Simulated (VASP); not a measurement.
Write the native input for VASP 6.6.1 that does the following.

| Quantity | Value |
| --- | --- |
| Task | relaxation of shape and atoms at fixed volume |
| Functional | PBE |
| Dispersion | D3(BJ) |
| Potentials or basis | VASP PAW PBE potentials, release 64 (B, N) |
| Cutoff | 600 eV |
| k mesh | 12 × 12 × 4 |
| Occupations | gaussian, width 0.02 eV |
| Spin | no spin polarisation |
| Dipole correction | no |
| Further INCAR settings | ALGO = Normal; EDIFF = 1e-07; IBRION = 2; EDIFFG = -0.01; NSW = 50; ISIF = 4 |

The structure of BN lies in POSCAR:

```
BN
1.0
    2.4780440674      0.0000000000      0.0000000000
   -1.2390220337      2.1460491141      0.0000000000
    0.0000000000      0.0000000000      6.3619399252
B N
2 2
Direct
    0.3333333333      0.6666666667      0.2500000000
    0.6666666667      0.3333333333      0.7500000000
    0.3333333333      0.6666666667      0.7500000000
    0.6666666667      0.3333333333      0.2500000000
```

One way to write it, as run:

INCAR

```
SYSTEM = BN
PREC = Accurate ; ENCUT = 600
EDIFF = 1E-7 ; ISMEAR = 0
SIGMA = 0.02 ; LREAL = .FALSE.
LASPH = .TRUE. ; NELM = 120
ALGO = Normal ; ISIF = 4
LWAVE = .FALSE. ; LCHARG = .FALSE.
GGA = PE ; IVDW = 12
IBRION = 2 ; NSW = 50
EDIFFG = -0.01 ; GGA_COMPAT = .FALSE.
NELMIN = 4
```

KPOINTS

```
Automatic mesh
0
G
  12 12 4
  0 0 0
```

Potentials or basis: VASP PAW PBE potentials, release 64 (B, N).

Launch:

```console
$ cat potpaw_PBE.64/B/POTCAR potpaw_PBE.64/N/POTCAR > POTCAR
$ mpirun -np 1 vasp_std > vasp.out
```

Results of the run:

```json
{
  "Energy gained by relaxing": "6.1 meV/atom",
  "Ionic steps": "3",
  "Pressure after relaxing": "2.1 GPa",
  "Band gap on the k mesh": "4.14 eV (least direct gap 4.49 eV)",
  "Dispersion energy per atom": "-0.152 eV"
}
```

It took 54 s on 1 thread of Intel(R) Xeon(R) Processor (Emerald Rapids), with other jobs on the host, peak memory 0.18 GiB.
